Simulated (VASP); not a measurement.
Ca3ZrN3:

```
Ca Zr N
1.0
     4.94756    0.00000    0.00000
     0.00000    4.94756    0.00000
     0.00000    0.00000    4.94756
Ca Zr N
3 1 3
Direct
  0.00000 0.50000 0.50000
  0.50000 0.00000 0.50000
  0.50000 0.50000 0.00000
  0.00000 0.00000 0.00000
  0.50000 0.00000 0.00000
  0.00000 0.50000 0.00000
  0.00000 0.00000 0.50000
```

The cell was generated, and may not be a known phase.

| Quantity | Value |
| --- | --- |
| Program | VASP 6.6.1 |
| Task | relaxation of cell and atoms |
| Functional | PBE |
| Potentials or basis | VASP PAW PBE potentials, release 64 (Ca_sv, Zr_sv, N) |
| Cutoff | 600 eV |
| k mesh | 3 × 3 × 3 |
| Occupations | gaussian, width 0.15 eV |
| Spin | no spin polarisation |

At the start: pressure -8.5 GPa; volume 17.30 Å³/atom.

Question: Where does the relaxation end?

Answer: Over 3 steps the energy falls by 42.3 meV/atom and the volume is 15.82 Å³/atom (-8.5 %); space group Pm-3m (No. 221, to 0.1 Å) before and after.

The path:
```
step  energy change (eV)  largest force (eV/Å)  pressure (GPa)  volume (Å³)
   1              0.0000                0.0000           -8.49       121.11
   2             -0.2083                0.0000            5.86       105.75
   3             -0.2963                0.0000           -0.02       110.77
```

Final structure:
```cif
data_structure
_symmetry_space_group_name_H-M 'P 1'
_symmetry_Int_Tables_number 1
_cell_length_a 4.8026
_cell_length_b 4.8026
_cell_length_c 4.8026
_cell_angle_alpha 90.000
_cell_angle_beta 90.000
_cell_angle_gamma 90.000
_cell_volume 110.77
loop_
_atom_site_label
_atom_site_type_symbol
_atom_site_fract_x
_atom_site_fract_y
_atom_site_fract_z
_atom_site_occupancy
Ca1 Ca 0.00000 0.50000 0.50000 1
Ca2 Ca 0.50000 0.00000 0.50000 1
Ca3 Ca 0.50000 0.50000 0.00000 1
Zr1 Zr 0.00000 0.00000 0.00000 1
N1 N 0.50000 0.00000 0.00000 1
N2 N 0.00000 0.50000 0.00000 1
N3 N 0.00000 0.00000 0.50000 1
```

Caveat: the k points lie up to 0.44 Å⁻¹ apart in the final cell, too coarse for converged energies and pressures of a metal; an odd number of electrons without spin polarisation forces a metal; a magnetic or distorted state may lie lower.

The PBE cell relaxation behind this (7 atoms in its input) took 46 s of wall time on one MPI rank of AMD EPYC 9R45 (Zen 5). Command: `mpirun -np 1 vasp_std > vasp.out`. The host was shared with other jobs.
